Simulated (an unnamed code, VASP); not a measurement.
## Two plane-wave programs on Cu

```xyz
4
Lattice="2.4971 0.0000 0.0000 -1.2485 2.1626 0.0000 0.0000 0.0000 8.2326" Properties=species:S:1:pos:R:3 pbc="T T T"
Cu    0.0000    0.0000    0.0000
Cu    0.0000    1.4417    2.0582
Cu    0.0000    0.0000    4.1163
Cu    1.2485    0.7209    6.1745
```

Alike in both runs: functional BLYP; dispersion D3(BJ); k mesh 11 × 11 × 3; occupations fermi-dirac, width 0.05 eV; no spin polarisation.

The unnamed code relaxed the structure, and its values are those at the end. VASP's run is a single point on that final structure, the one shown.

|  | VASP | unnamed code |
| --- | --- | --- |
| version | VASP 6.6.1 | unnamed code |
| potentials or method | VASP PAW PBE potentials, release 64 (Cu), cutoff 520 eV | plane waves, PAW |
| valence electrons in the cell | 44 | 76 |

The unnamed code gave:

| Item | Value |
| --- | --- |
| pressure (GPa) | 0.0 |

Q: Estimate VASP's values.

A: Pressure (GPa): 0.7.

VASP's potentials were made for PBE, not for BLYP. VASP's potentials hold 44 valence electrons a cell and the unnamed code's 76, so a difference there can come from the potentials and not from the codes.
